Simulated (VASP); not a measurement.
# Al2Pt in VASP: notebook

The runs below take Al2Pt through electric field gradients, with LDA.

Program: VASP 6.6.1. These are calculated values, not measurements. Logs are shortened: lines on timing, memory, paths and dates and some standing lists are left out, and cuts for length are marked.

### 1 The cell of the first run

The structure is tetragonal, space group I4/mmm (No. 139). Conventional cell: a = 4.263 Å, b = 4.263 Å, c = 5.910 Å, α = 90.00°, β = 90.00°, γ = 90.00°. Within 3.4 Å of Al (site symmetry -4m2) lie 4 Pt at 2.59 Å and 6 Al at 2.96 to 3.01 Å. Pt (site symmetry 4/mmm) has 8 Al at 2.59 Å within 3.4 Å.

### 2 Electric field gradients, LDA (equal xx and yy strain of +2 %)

INCAR reads:

```
SYSTEM = Al2Pt
  PREC = Accurate
  ENCUT = 520
  EDIFF = 1E-8
  ISMEAR = -1
  SIGMA = 0.08
  LREAL = .False.
  LASPH = .True.
  NELM = 80
  ALGO = Normal
  ISIF = 2
  LWAVE = .False.
  LCHARG = .False.
  LEFG = .True.
  NBANDS = 15
```

KPOINTS reads:

```
regular mesh
0
Gamma
  12 12 12
  0 0 0
```

POSCAR reads:

```
Al2Pt
1.0
    0.0000000000      3.0141000000      2.9550000000
    3.0141000000      0.0000000000      2.9550000000
    3.0141000000      3.0141000000      0.0000000000
Al Pt
2 1
Direct
    0.2500000000      0.2500000000      0.2500000000
    0.7500000000      0.7500000000      0.7500000000
    0.0000000000      0.0000000000      0.0000000000
```

Potentials or basis: VASP PAW LDA potentials, release 64 (Al, Pt).

Command:

```sh
$ cat potpaw_LDA.64/Al/POTCAR potpaw_LDA.64/Pt/POTCAR > POTCAR
$ mpirun -np 1 vasp_std > vasp.out
```

OUTCAR:

```text
SYSTEM = Al2Pt
   PREC = Accurate
   ENCUT = 520
   EDIFF = 1E-8
   ISMEAR = -1
   LREAL = .False.
   LASPH = .True.
   NELM = 80
   ISIF = 2

 ion  position               nearest neighbor table
   1  0.250  0.250  0.250-   3 2.59   3 2.59   3 2.59   3 2.59   2 2.96   2 2.96   2 3.01   2 3.01
                             2 3.01   2 3.01
   2  0.750  0.750  0.750-   3 2.59   3 2.59   3 2.59   3 2.59   1 2.96   1 2.96   1 3.01   1 3.01
                             1 3.01   1 3.01
   3  0.000  0.000  0.000-   1 2.59   2 2.59   2 2.59   2 2.59   2 2.59   1 2.59   1 2.59   1 2.59

  LATTYP: Found a body centered tetragonal cell.
 ALAT       =     4.2625810983
 C/A-ratio  =     1.3864838847

  Lattice vectors:

 A1 = (   0.0000000000,  -3.0141000000,  -2.9550000000)
 A2 = (   0.0000000000,   3.0141000000,  -2.9550000000)
 A3 = (   3.0141000000,   0.0000000000,   2.9550000000)

Analysis of symmetry for initial positions (statically):
=====================================================================
 Subroutine PRICEL returns:
 Original cell was already a primitive cell.

 Routine SETGRP: Setting up the symmetry group for a
 body centered tetragonal supercell.

 Subroutine GETGRP returns: Found 16 space group operations
 (whereof 16 operations were pure point group operations)
 out of a pool of 16 trial point group operations.

The static configuration has the point symmetry D_4h.

Analysis of symmetry for dynamics (positions and initial velocities):
=====================================================================
 Subroutine PRICEL returns:
 Original cell was already a primitive cell.

 Routine SETGRP: Setting up the symmetry group for a
 body centered tetragonal supercell.

 Subroutine GETGRP returns: Found 16 space group operations
 (whereof 16 operations were pure point group operations)
 out of a pool of 16 trial point group operations.

The dynamic configuration has the point symmetry D_4h.

 Subroutine INISYM returns: Found 16 space group operations
 (whereof 16 operations are pure point group operations),
 and found     1 'primitive' translations

----------------------------------------------------------------------------------------

                                     Primitive cell

  volume of cell :      53.6912

  direct lattice vectors                    reciprocal lattice vectors
     0.000000000  3.014100000  2.955000000    -0.165886998  0.165886998  0.169204738
     3.014100000  0.000000000  2.955000000     0.165886998 -0.165886998  0.169204738
     3.014100000  3.014100000  0.000000000     0.165886998  0.165886998 -0.169204738

  length of vectors
     4.220997964  4.220997964  4.262581098     0.289252892  0.289252892  0.289252892

  position of ions in fractional coordinates (direct lattice)
     0.250000000  0.250000000  0.250000000
     0.750000000  0.750000000  0.750000000
     0.000000000  0.000000000  0.000000000

  ion indices of the primitive-cell ions
   primitive index   ion index
                 1           1
                 2           2
                 3           3

----------------------------------------------------------------------------------------

 KPOINTS: regular mesh

Automatic generation of k-mesh.
 Grid dimensions read from file:
 generate k-points for:   12   12   12

 Generating k-lattice:

  Cartesian coordinates                     Fractional coordinates (reciprocal lattice)
    -0.013823916  0.013823916  0.014100395     0.083333333  0.000000000  0.000000000
     0.013823916 -0.013823916  0.014100395     0.000000000  0.083333333  0.000000000
     0.013823916  0.013823916 -0.014100395     0.000000000  0.000000000  0.083333333

  Length of vectors
     0.024104408  0.024104408  0.024104408

  Shift w.r.t. Gamma in fractional coordinates (k-lattice)
     0.000000000  0.000000000  0.000000000

 Subroutine IBZKPT returns following result:
 ===========================================
[... 45 lines left out ...]
   LASPH  =      T    aspherical Exc in radial PAW
   ENCUT  =  520.0 eV  38.22 Ry    6.18 a.u.   7.85  7.85  7.93*2*pi/ulx,y,z
   NELM   =     80;   NELMIN=  2; NELMDL= -5     # of ELM steps
   EDIFF  = 0.1E-07   stopping-criterion for ELM
   LREAL  =      F    real-space projection
   EDIFFG = 0.1E-06   stopping-criterion for IOM
   NSW    =      0    number of steps for IOM
   IBRION =     -1    ionic relax: 0-MD 1-quasi-New 2-CG
   NFREE  =      0    steps in history (QN), initial steepest desc. (CG)
   ISIF   =      2    stress and relaxation
   ISYM   =      2    0-nonsym 1-usesym 2-fastsym
   POTIM  = 0.5000    time-step for ionic-motion
   TEBEG  =    0.0;   TEEND  =   0.0 temperature during run
   PSTRESS=    0.0 pullay stress
   NELECT =      16.0000    total number of electrons
   NUPDOWN=      -1.0000    fix difference up-down
   EMIN   =  10.00;   EMAX   =-10.00  energy-range for DOS
   EFERMI =   0.00;   METHOD = LEGACY
   ISMEAR =    -1;   SIGMA  =   0.08  broadening in eV -4-tet -1-fermi 0-gaus
   EFERMI_NEDOS =   21; number of points for ismear=-14 and -15
   IALGO  =     38    algorithm
   IMIX   =      4    mixing-type and parameters
     AMIX     =   0.40;   BMIX     =  1.00
     AMIX_MAG =   1.60;   BMIX_MAG =  1.00
  volume/ion in A,a.u.               =      17.90       120.78
  Fermi-wavevector in a.u.,A,eV,Ry     =   1.093488  2.066392 16.268694  1.195715
  Thomas-Fermi vector in A             =   2.229774
   LORBIT       =      0    0 simple, 1 ext, 2 COOP (PROOUT), +10 PAW based schemes
   GGA     = CA    functional components
   LHFCALC =     F    Hartree Fock is set to
   AEXX    =    0.0000 exact exchange contribution
   IVDW    =     0    specifies the selected vdW correction
   LEPSILON=     F    determine dielectric tensor
   LRPA    =     F    only Hartree local field effects (RPA)
 non-spin polarized calculation
  energy-cutoff  :      520.00
  volume of cell :       53.69
 maximum number of plane-waves:      1459
   NGX = 15   NGY = 15   NGZ = 15

 number of electron      16.0000001 magnetization

 Free energy of the ion-electron system (eV)
  ---------------------------------------------------
  ext. energy  EPLUGINS =         0.00000000
  ---------------------------------------------------
  free energy    TOTEN  =       -18.51348589 eV

  energy without entropy =      -18.48726116  energy(sigma->0) =      -18.50037352

 E-fermi :   7.2632     XC(G=0): -10.7148

 val. band max:        7.2577493318   @ k =   0.3333   0.0000   0.2500
 cond. band min:       7.2704852497   @ k =  -0.3333   0.0000   0.3333
 fundamental gap:      0.0127359178
 Fermi energy:         7.2632384270

 k-point     1 :       0.0000    0.0000    0.0000
  band No.  band energies     occupation
      1      -2.6953      2.00000
      2       2.3574      2.00000
      3       2.3888      2.00000
      4       2.3888      2.00000
      5       3.6601      2.00000
      6       3.7362      2.00000
      7       9.7743      0.00000
      8      10.9934      0.00000
      9      10.9934      0.00000
     10      11.1368      0.00000
     11      12.2367      0.00000
     12      12.5233      0.00000
     13      12.5233      0.00000
     14      13.2026      0.00000
[... 401 lines left out ...]
      2       1.3733      2.00000
      3       2.6154      2.00000
      4       2.8811      2.00000
      5       3.3976      2.00000
      6       3.7765      2.00000
      7       4.1445      2.00000
      8       6.8387      1.99013
      9       7.8355      0.00156
     10      10.5251      0.00000
     11      12.7398      0.00000
     12      12.8353      0.00000
     13      14.0963      0.00000
     14      15.7173      0.00000
     15      16.2488      0.00000

 [... further k-points ...]

------------------------ aborting loop because EDIFF is reached ----------------------------------------

  FORCE on cell =-STRESS in cart. coord.  units (eV):
  Direction    XX          YY          ZZ          XY          YZ          ZX
  --------------------------------------------------------------------------------------
  -------------------------------------------------------------------------------------
  Total       -2.9258232     -2.9258232     -2.4652656      0.0000000     -0.0000000      0.0000000
  in kB      -87.3083661    -87.3083661    -73.5650440      0.0000000     -0.0000000      0.0000000
  external PRESSURE =     -82.7272587 kB  Pullay stress =       0.0000000 kB

 VOLUME and BASIS-vectors are now :
 -----------------------------------------------------------------------------
  energy-cutoff  :      520.00
  volume of cell :       53.69
      direct lattice vectors                 reciprocal lattice vectors
     0.000000000  3.014100000  2.955000000    -0.165886998  0.165886998  0.169204738
     3.014100000  0.000000000  2.955000000     0.165886998 -0.165886998  0.169204738
     3.014100000  3.014100000  0.000000000     0.165886998  0.165886998 -0.169204738

 POSITION                                       TOTAL-FORCE (eV/Angst)
 -----------------------------------------------------------------------------------
      1.50705      1.50705      1.47750        -0.000000     -0.000000     -0.000000
      4.52115      4.52115      4.43250         0.000000      0.000000      0.000000
      0.00000      0.00000      0.00000         0.000000      0.000000      0.000000
 -----------------------------------------------------------------------------------
    total drift:                                0.000000     -0.000000      0.000000

  FREE ENERGIE OF THE ION-ELECTRON SYSTEM (eV)
  ---------------------------------------------------
  free  energy   TOTEN  =       -18.5134858858 eV

  energy  without entropy=      -18.4872611592  energy(sigma->0) =      -18.50037352

 Electric field gradients (V/A^2)
---------------------------------------------------------------------
 ion       V_xx      V_yy      V_zz      V_xy      V_xz      V_yz
---------------------------------------------------------------------
   1       0.353     0.353    -0.705     0.000     0.000     0.000
   2       0.353     0.353    -0.705     0.000     0.000     0.000
   3     -11.423   -11.423    22.846     0.000     0.000     0.000
---------------------------------------------------------------------

 Electric field gradients after diagonalization (V/A^2)
 (convention: |V_zz| > |V_xx| > |V_yy|)
----------------------------------------------------------------------
 ion       V_xx      V_yy      V_zz     asymmetry (V_yy - V_xx)/ V_zz
----------------------------------------------------------------------
   1       0.353     0.353    -0.705       0.000
   2       0.353     0.353    -0.705       0.000
   3     -11.423   -11.423    22.846       0.000
----------------------------------------------------------------------

           NMR quadrupolar parameters

 Cq : quadrupolar parameter    Cq=e*Q*V_zz/h
 eta: asymmetry parameters     (V_yy - V_xx)/ V_zz
 Q  : nuclear electric quadrupole moment in mb (millibarn)
----------------------------------------------------------------------
 ion       Cq(MHz)       eta       Q (mb)
----------------------------------------------------------------------
   1      -0.002       0.000       1.000
   2      -0.002       0.000       1.000
   3       0.055       0.000       1.000
----------------------------------------------------------------------
```

Run time: 62 s. Hardware: 1 thread of AMD EPYC 9R45 (Zen 5), shared host; peak memory 0.22 GiB.

Results:

```yaml
Free_energy: -18.5135 eV
Pressure: -8.3 GPa
Band_gap_on_the_k_mesh: zero (bands 8 and 9 overlap by 5.33 eV)
Largest_electric_field_gradient_by_atom: Al -0.7; Pt +22.8 V/Å²
```

Stress tensor (GPa, compression positive):
```
-8.73  0.00  0.00
 0.00 -8.73  0.00
 0.00  0.00 -7.36
```

Levels at points of the mesh, in eV from the Fermi level:
| k point | band 6 | band 7 | band 8 | band 9 | band 10 | band 11 |
| --- | --- | --- | --- | --- | --- | --- |
| (0.00, 0.00, 0.00) | -3.53 | 2.51 | 3.73 | 3.73 | 3.87 | 4.97 |
| (0.50, 0.00, 0.00) | -3.37 | -3.36 | 0.94 | 1.07 | 3.61 | 4.79 |
| (0.50, 0.50, 0.00) | -3.27 | -3.12 | -1.60 | -1.60 | 2.67 | 3.22 |
| (0.50, 0.00, 0.50) | -3.36 | -3.09 | -1.57 | -1.42 | 2.87 | 3.33 |

Electric field gradients, principal values (V/Å²):
```tsv
atom	least	middle	greatest (by size)
1 Al	0.353	0.353	-0.705
2 Al	0.353	0.353	-0.705
3 Pt	-11.423	-11.423	22.846
```

Caveat: the cell differs from its parent crystal (equal xx and yy strain of +2 %); the cell stands under tension; without QUAD_EFG the Cq values of the log hold for a quadrupole moment of 1 mb, not for the nuclei; spin-orbit coupling is left out, which moves the levels of the heavy elements.

(Continued in part 2 of 2.)
